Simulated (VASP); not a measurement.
Write the native input for VASP 6.6.1 that does the following.

```yaml
Task: single point
Functional: PBE
Potentials_or_basis: VASP PAW PBE potentials, release 64 (Ni)
Cutoff: 520 eV
k_mesh: 15 × 15 × 15
Occupations: fermi-dirac, width 0.01 eV
Spin: no spin polarisation
Dipole_correction: no
Further_INCAR_settings: ALGO = Normal; EDIFF = 1e-06; NBANDS = 11
```

The structure of Ni lies in POSCAR:

```
Ni
1.0
    0.0000000000      1.7572466680      1.7572466680
    1.7572466680      0.0000000000      1.7572466680
    1.7572466680      1.7572466680      0.0000000000
Ni
1
Direct
    0.0000000000      0.0000000000      0.0000000000
```

These files were run (other wordings do the same):

INCAR

```
SYSTEM = Ni
PREC = Accurate ; ENCUT = 520
EDIFF = 1E-6 ; ISMEAR = -1
SIGMA = 0.01 ; LREAL = .FALSE.
LASPH = .TRUE. ; NELM = 100
ALGO = Normal ; ISIF = 2
LWAVE = .FALSE. ; LCHARG = .FALSE.
GGA = PE ; NBANDS = 11
```

KPOINTS

```
regular mesh
0
G
  15 15 15
  0 0 0
```

Potentials or basis: VASP PAW PBE potentials, release 64 (Ni).

The run is started by

```sh
$ cat potpaw_PBE.64/Ni/POTCAR > POTCAR
$ mpirun -np 1 vasp_std > vasp.out
```

It gave:

- Pressure: -0.8 GPa
- Band gap on the k mesh: zero (band 5 reaches 9.37 eV, above the bottom of band 6 at 8.43 eV)

Caveat: the run has no spin polarisation.

Wall time 6.7 s on 1 thread of Intel Xeon 6975P-C (shared host), peak memory 0.13 GiB.
